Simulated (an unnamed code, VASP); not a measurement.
# One calculation of GaN, two programs

File POSCAR:

```
GaN
1.0
    4.5070012150      0.0000000000      0.0000000000
    0.0000000000     -4.5070012150      0.0000000000
    0.0000000000      0.0000000000     -4.5070012150
Ga N
4 4
Direct
    0.0000000000      0.5000000000      0.4467495151
    0.5000000000      0.0000000000      0.5000000000
    0.5000000000      0.5000000000      0.0000000000
    0.0000000000      0.0000000000      0.0000000000
    0.7500000000      0.7500000000      0.7500000000
    0.2500000000      0.2500000000      0.7500000000
    0.2500000000      0.7500000000      0.2500000000
    0.7500000000      0.2500000000      0.2500000000
```

Contents of INCAR.step1:

```
SYSTEM = GaN
ALGO     = Normal         ! electronic algorithm
EDIFF    = 1E-4           ! SCF threshold, eV
ENCUT    = 520            ! plane-wave cutoff, eV
GGA      = PE             ! functional
ISMEAR   = 0              ! smearing method
LASPH    = .TRUE.         ! aspherical terms in the spheres
LCHARG   = .FALSE.        ! write CHGCAR
LREAL    = .FALSE.        ! projectors in reciprocal space
LWAVE    = .TRUE.         ! write WAVECAR
NBANDS   = 46             ! bands
NELM     = 60             ! most SCF steps
PREC     = Accurate       ! precision mode
SIGMA    = 0.05           ! smearing width, eV
```

INCAR.step2

```
SYSTEM = GaN
ALGO     = Normal         ! electronic algorithm
EDIFF    = 1E-7           ! SCF threshold, eV
ENCUT    = 520            ! plane-wave cutoff, eV
ISIF     = 2              ! what is computed and relaxed
ISMEAR   = 0              ! smearing method
ISTART   = 1            
LASPH    = .TRUE.         ! aspherical terms in the spheres
LCHARG   = .TRUE.         ! write CHGCAR
LELF     = .TRUE.         ! ELF
LMIXTAU  = .TRUE.       
LREAL    = .FALSE.        ! projectors in reciprocal space
LVHAR    = .TRUE.       
LWAVE    = .FALSE.        ! write WAVECAR
METAGGA  = R2SCAN         ! meta-GGA
NBANDS   = 46             ! bands
NELM     = 60             ! most SCF steps
PREC     = Accurate       ! precision mode
SIGMA    = 0.05           ! smearing width, eV
```

Contents of KPOINTS:

```
k-points
0
G
  6 6 6
  0 0 0
```

Input for the unnamed code:

```yaml
crystal:
  lattice:
    - [4.507001215, 0.0, 0.0]
    - [0.0, -4.507001215, 0.0]
    - [0.0, 0.0, -4.507001215]
  atoms:
    - { symbol: Ga, position: [0.0, 0.5, 0.4467495151] }
    - { symbol: Ga, position: [0.5, 0.0, 0.5] }
    - { symbol: Ga, position: [0.5, 0.5, 0.0] }
    - { symbol: Ga, position: [0.0, 0.0, 0.0] }
    - { symbol: "N", position: [0.75, 0.75, 0.75] }
    - { symbol: "N", position: [0.25, 0.25, 0.75] }
    - { symbol: "N", position: [0.25, 0.75, 0.25] }
    - { symbol: "N", position: [0.75, 0.25, 0.25] }
basis:
  ecutwfc: 500
kpoints:
  mp_grid: { grid: [6, 6, 6] }
hamiltonian:
  xc: r2scan
scf:
  occupations: { method: gaussian, width: 0.05 }
output:
  forces: true
  stress: true
  eigenvalues: true
```

Alike in both runs: task single point; functional r2SCAN; k mesh 6 × 6 × 6; occupations gaussian, width 0.05 eV; no spin polarisation.

|  | VASP | unnamed code |
| --- | --- | --- |
| version | VASP 6.6.1 | unnamed code |
| potentials or method | VASP PAW PBE potentials, release 64 (Ga_d, N), cutoff 520 eV | scalar-relativistic, plane waves, PAW |
| valence electrons in the cell | 72 | 72 |

```csv
,VASP,unnamed code,unnamed code less VASP
gap on the k mesh at the Fermi level (eV),1.87,1.88,+0.010
least direct gap on the mesh (eV),1.87,1.88,+0.010
pressure (GPa),1.5,0.6,-0.95
"traceless stress, the component that is largest in VASP (GPa)",-3.78,-3.60,+0.176
rms of the force components (eV/Å),1.053,1.033,-0.0202
```

VASP's potentials were made for PBE, not for r2SCAN. Atom by atom the forces differ by 0.021 eV/Å (rms over components). With one functional, cell and mesh, what is left measures potentials, basis and numerics.

How long it took:

- unnamed code: 14 s of wall time on 2 threads of an Intel Xeon Platinum 8488C (Sapphire Rapids), started by `dft run input.yaml --threads 2 --pin off --max-ram 5120MiB --backend cpu --events-out ev --progress --plain --runs-dir out`.

Each time is that of a single run on a shared host, so it is rough. A time includes anything else that the run computed. The unnamed code was a development build. These times show the scale of the cost.
